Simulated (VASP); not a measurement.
A run of VASP 6.6.1:

INCAR

```
SYSTEM = LiCl
PREC = Accurate
ENCUT = 750
EDIFF = 1E-6
ISMEAR = -1
SIGMA = 0.1
LREAL = .False.
LASPH = .True.
NELM = 120
ALGO = Normal
ISIF = 2
LWAVE = .False.
LCHARG = .True.
GGA = CA
LELF = .True.
LVHAR = .True.
NBANDS = 12
GGA_COMPAT = .False.
```

Contents of KPOINTS:

```
Automatic mesh
0
Gamma
  12 12 12
  0 0 0
```

POSCAR

```
LiCl
1.0
    0.0000000000      2.4820631185      2.4820631185
    2.4820631185      0.0000000000      2.4820631185
    2.4820631185      2.4820631185      0.0000000000
Li Cl
1 1
Direct
    0.0000000000      0.0000000000      0.0000000000
    0.5000000000      0.5000000000      0.5000000000
```

Potentials or basis: VASP PAW LDA potentials, release 64 (Li_sv, Cl).

Launch:

```sh
$ cat potpaw_LDA.64/Li_sv/POTCAR potpaw_LDA.64/Cl/POTCAR > POTCAR
$ mpirun -np 1 vasp_std > vasp.out
```

Hardware: 1 thread of Intel Xeon 8481C (shared host).

Q: Estimate the wall time of this run.

A: Wall time 46 s on 1 thread of Intel Xeon 8481C (shared host), peak memory 0.17 GiB. Counts: scf iterations 11, k points 72.
